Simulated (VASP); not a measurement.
# PdPt3Se8 (P-3m1) in VASP: single point with PBE

Aim: the single point of PdPt3Se8 with PBE.

All numbers are computed with VASP 6.6.1; they aren't measurements. Logs are shortened: lines on timing, memory, paths and dates and some standing lists are left out, and cuts for length are marked.

**1. The cell of the first run**

It takes space group P-3m1 (No. 164, trigonal). Conventional cell: a = 3.752 Å, b = 3.752 Å, c = 25.001 Å, α = 90.00°, β = 90.00°, γ = 120.00°. Pd (site symmetry -3m) has 6 Se at 2.53 Å within 3.3 Å. Within 3.3 Å of Pt (site symmetry 3m) lie 6 Se at 2.53 Å. Pt (site symmetry -3m) has 6 Se at 2.53 Å within 3.3 Å. Se (site symmetry 3m) has 3 Pd at 2.53 Å and 3 Se at 3.39 Å within 3.4 Å. Within 3.4 Å of Se (site symmetry 3m) lie 3 Pt at 2.53 Å and 3 Se at 3.39 Å. Within 3.4 Å of Se (site symmetry 3m) lie 3 Pt at 2.53 Å and 3 Se at 3.39 Å. Se (site symmetry 3m) has 3 Pt at 2.53 Å and 3 Se at 3.39 Å within 3.4 Å.

**2. Single point, PBE**

Input file INCAR:

```
SYSTEM = PdPt3Se8
PREC     = Accurate       ! precision mode
ENCUT    = 520            ! plane-wave cutoff, eV
EDIFF    = 1E-7           ! SCF threshold, eV
ISMEAR   = 0              ! smearing method
SIGMA    = 0.1            ! smearing width, eV
LREAL    = .False.        ! projectors in reciprocal space
LASPH    = .True.         ! aspherical terms in the spheres
NELM     = 100            ! most SCF steps
ALGO     = Normal         ! electronic algorithm
ISIF     = 2              ! what is computed and relaxed
LWAVE    = .False.        ! write WAVECAR
LCHARG   = .False.        ! write CHGCAR
GGA      = PE             ! functional
NBANDS   = 56             ! bands
```

Input file KPOINTS:

```
regular mesh
0
Gamma
  6 6 1
  0 0 0
```

Input file POSCAR:

```
PdPt3Se8
1.0
    3.7515632000      0.0000000000      0.0000000000
   -1.8757816000      3.2489491000      0.0000000000
    0.0000000000      0.0000000000     25.0014483000
Pd Pt Se
1 3 8
Direct
    0.0000000000      0.0000000000      0.0000000000
    0.0000000000      0.0000000000      0.2446150000
    0.0000000000      0.0000000000      0.5000000000
    0.0000000000      0.0000000000      0.7553850000
    0.3333333000      0.6666667000      0.0520910000
    0.3333333000      0.6666667000      0.2969270000
    0.3333333000      0.6666667000      0.5522660000
    0.3333333000      0.6666667000      0.8076300000
    0.6666667000      0.3333333000      0.1923700000
    0.6666667000      0.3333333000      0.4477340000
    0.6666667000      0.3333333000      0.7030730000
    0.6666667000      0.3333333000      0.9479090000
```

Potentials or basis: VASP PAW PBE potentials, release 64 (Pd, Pt, Se).

On the command line:

```console
$ cat potpaw_PBE.64/Pd/POTCAR potpaw_PBE.64/Pt/POTCAR potpaw_PBE.64/Se/POTCAR > POTCAR
$ mpirun -np 1 vasp_std > vasp.out
```

OUTCAR:

```text
SYSTEM = PdPt3Se8
   PREC = Accurate
   ENCUT = 520
   EDIFF = 1E-7
   ISMEAR = 0
   LREAL = .False.
   LASPH = .True.
   NELM = 100
   ISIF = 2
   GGA = PE

 ion  position               nearest neighbor table
   1  0.000  0.000  0.000-   5 2.53  12 2.53  12 2.53   5 2.53  12 2.53   5 2.53
   2  0.000  0.000  0.245-   9 2.53   9 2.53   9 2.53   6 2.53   6 2.53   6 2.53
   3  0.000  0.000  0.500-   7 2.53  10 2.53  10 2.53   7 2.53  10 2.53   7 2.53
   4  0.000  0.000  0.755-   8 2.53   8 2.53   8 2.53  11 2.53  11 2.53  11 2.53
   5  0.333  0.667  0.052-   1 2.53   1 2.53   1 2.53
   6  0.333  0.667  0.297-   2 2.53   2 2.53   2 2.53
   7  0.333  0.667  0.552-   3 2.53   3 2.53   3 2.53
   8  0.333  0.667  0.808-   4 2.53   4 2.53   4 2.53
   9  0.667  0.333  0.192-   2 2.53   2 2.53   2 2.53
  10  0.667  0.333  0.448-   3 2.53   3 2.53   3 2.53
  11  0.667  0.333  0.703-   4 2.53   4 2.53   4 2.53
  12  0.667  0.333  0.948-   1 2.53   1 2.53   1 2.53

  LATTYP: Found a hexagonal cell.
 ALAT       =     3.7515632000
 C/A-ratio  =     6.6642748548

  Lattice vectors:

 A1 = (   3.7515632000,   0.0000000000,   0.0000000000)
 A2 = (  -1.8757816000,   3.2489491000,   0.0000000000)
 A3 = (   0.0000000000,   0.0000000000,  25.0014483000)

Analysis of symmetry for initial positions (statically):
=====================================================================
 Subroutine PRICEL returns:
 Original cell was already a primitive cell.

 Routine SETGRP: Setting up the symmetry group for a
 hexagonal supercell.

 Subroutine GETGRP returns: Found 12 space group operations
 (whereof 12 operations were pure point group operations)
 out of a pool of 24 trial point group operations.

The static configuration has the point symmetry D_3d.

Analysis of symmetry for dynamics (positions and initial velocities):
=====================================================================
 Subroutine PRICEL returns:
 Original cell was already a primitive cell.

 Routine SETGRP: Setting up the symmetry group for a
 hexagonal supercell.

 Subroutine GETGRP returns: Found 12 space group operations
 (whereof 12 operations were pure point group operations)
 out of a pool of 24 trial point group operations.
[... 109 lines left out ...]
   ISIF   =      2    stress and relaxation
   ISYM   =      2    0-nonsym 1-usesym 2-fastsym
   POTIM  = 0.5000    time-step for ionic-motion
   TEBEG  =    0.0;   TEEND  =   0.0 temperature during run
   PSTRESS=    0.0 pullay stress
   NELECT =      88.0000    total number of electrons
   NUPDOWN=      -1.0000    fix difference up-down
   EMIN   =  10.00;   EMAX   =-10.00  energy-range for DOS
   EFERMI =   0.00;   METHOD = LEGACY
   ISMEAR =     0;   SIGMA  =   0.10  broadening in eV -4-tet -1-fermi 0-gaus
   EFERMI_NEDOS =   21; number of points for ismear=-14 and -15
   IALGO  =     38    algorithm
   IMIX   =      4    mixing-type and parameters
     AMIX     =   0.40;   BMIX     =  1.00
     AMIX_MAG =   1.60;   BMIX_MAG =  1.00
  volume/ion in A,a.u.               =      25.39       171.37
  Fermi-wavevector in a.u.,A,eV,Ry     =   1.082087  2.044848 15.931236  1.170913
  Thomas-Fermi vector in A             =   2.218120
   LORBIT       =      0    0 simple, 1 ext, 2 COOP (PROOUT), +10 PAW based schemes
   GGA     = PE    functional components
   LHFCALC =     F    Hartree Fock is set to
   AEXX    =    0.0000 exact exchange contribution
   IVDW    =     0    specifies the selected vdW correction
   LEPSILON=     F    determine dielectric tensor
   LRPA    =     F    only Hartree local field effects (RPA)
 non-spin polarized calculation
 Gauss-broadening in eV      SIGMA  =   0.10
  energy-cutoff  :      520.00
  volume of cell :      304.73
 maximum number of plane-waves:      8238
 NGX is ok and might be reduce to    28
   NGX = 13   NGY = 13   NGZ = 93

 number of electron      87.9999995 magnetization

 Free energy of the ion-electron system (eV)
  ---------------------------------------------------
  ext. energy  EPLUGINS =         0.00000000
  ---------------------------------------------------
  free energy    TOTEN  =       -55.89253034 eV

  energy without entropy =      -55.89253032  energy(sigma->0) =      -55.89253033

 E-fermi :   3.8833     XC(G=0):  -9.2233

 val. band max:        3.5091508296   @ k =   0.1667   0.0000   0.0000
 cond. band min:       4.2576580983   @ k =   0.3333   0.0000   0.0000
 fundamental gap:      0.7485072686
 Fermi energy:         3.8833256044

 k-point     1 :       0.0000    0.0000    0.0000
  band No.  band energies     occupation
      1     -10.8844      2.00000
      2     -10.8666      2.00000
      3     -10.8457      2.00000
      4     -10.3831      2.00000
      5      -9.1500      2.00000
      6      -9.0989      2.00000
[... 402 lines left out ...]
     55       9.3080      0.00000
     56      10.2863      0.00000

------------------------ aborting loop because EDIFF is reached ----------------------------------------

  FORCE on cell =-STRESS in cart. coord.  units (eV):
  Direction    XX          YY          ZZ          XY          YZ          ZX
  --------------------------------------------------------------------------------------
  -------------------------------------------------------------------------------------
  Total        0.0152294      0.0152294     -0.1010155      0.0000000      0.0000000     -0.0000000
  in kB        0.0800708      0.0800708     -0.5311024      0.0000000      0.0000000     -0.0000000
  external PRESSURE =      -0.1236536 kB  Pullay stress =       0.0000000 kB

 VOLUME and BASIS-vectors are now :
 -----------------------------------------------------------------------------
  energy-cutoff  :      520.00
  volume of cell :      304.73
      direct lattice vectors                 reciprocal lattice vectors
     3.751563200  0.000000000  0.000000000     0.266555552  0.153895917  0.000000000
    -1.875781600  3.248949100  0.000000000     0.000000000  0.307791833  0.000000000
     0.000000000  0.000000000 25.001448300     0.000000000  0.000000000  0.039997683

 POSITION                                       TOTAL-FORCE (eV/Angst)
 -----------------------------------------------------------------------------------
      0.00000      0.00000      0.00000         0.000000      0.000000      0.000000
      0.00000      0.00000      6.11573         0.000000     -0.000000     -0.002730
      0.00000      0.00000     12.50072         0.000000      0.000000      0.000000
      0.00000      0.00000     18.88572         0.000000      0.000000      0.002730
     -0.00000      2.16597      1.30235         0.000000     -0.000000     -0.006147
     -0.00000      2.16597      7.42361        -0.000000     -0.000000     -0.009382
     -0.00000      2.16597     13.80745        -0.000000     -0.000000     -0.011675
     -0.00000      2.16597     20.19192         0.000000      0.000000     -0.008270
      1.87578      1.08298      4.80953        -0.000000     -0.000000      0.008270
      1.87578      1.08298     11.19400        -0.000000      0.000000      0.011675
      1.87578      1.08298     17.57784         0.000000      0.000000      0.009382
      1.87578      1.08298     23.69910        -0.000000      0.000000      0.006147
 -----------------------------------------------------------------------------------
    total drift:                               -0.000000     -0.000000      0.000000

  FREE ENERGIE OF THE ION-ELECTRON SYSTEM (eV)
  ---------------------------------------------------
  free  energy   TOTEN  =       -55.8925303387 eV

  energy  without entropy=      -55.8925303230  energy(sigma->0) =      -55.89253033
```

stdout:

```text
POSCAR found type information on POSCAR PdPtSe
 POSCAR found :  3 types and      12 ions
 scaLAPACK will be used
 LDA part: xc-table for (Slater+PW92), standard interpolation
 POSCAR, INCAR and KPOINTS ok, starting setup
 FFT: planning ... GRIDC
 FFT: planning ... GRID_SOFT
 FFT: planning ... GRID
 WAVECAR not read
 entering main loop
```

Run time: 9.6 min. Hardware: 1 thread of Intel Xeon 8259CL, shared host; peak memory 0.45 GiB.

Results:

```
Free energy            : -55.8925 eV
Pressure               : 0.0 GPa
Largest force          : 0.012 eV/Å
Band gap on the k mesh : 0.75 eV (least direct gap 0.86 eV)
```

Forces on the atoms (eV/Å):
```
Pd   0.000  0.000  0.000
Pt   0.000  0.000 -0.003
Pt   0.000  0.000  0.000
Pt   0.000  0.000  0.003
Se   0.000  0.000 -0.006
Se   0.000  0.000 -0.009
Se   0.000  0.000 -0.012
Se   0.000  0.000 -0.008
Se   0.000  0.000  0.008
Se   0.000  0.000  0.012
Se   0.000  0.000  0.009
Se   0.000  0.000  0.006
```

Levels at points of the mesh, in eV from the valence-band top:
| k point | band 41 | band 42 | band 43 | band 44 | band 45 | band 46 | band 47 | band 48 |
| --- | --- | --- | --- | --- | --- | --- | --- | --- |
| (0.00, 0.00, 0.00) | -0.47 | -0.21 | -0.21 | -0.14 | 1.94 | 1.94 | 2.44 | 2.44 |
| (0.50, 0.00, 0.00) | -1.98 | -1.78 | -1.73 | -1.37 | 1.29 | 1.73 | 1.78 | 1.88 |

Caveat: spin-orbit coupling is left out, which moves the levels of the heavy elements; an odd mesh through Γ misses points on the zone boundary, where band edges can lie; this functional lacks dispersion, which binds the layers, so the pressure and a relaxed spacing across them are unreliable.
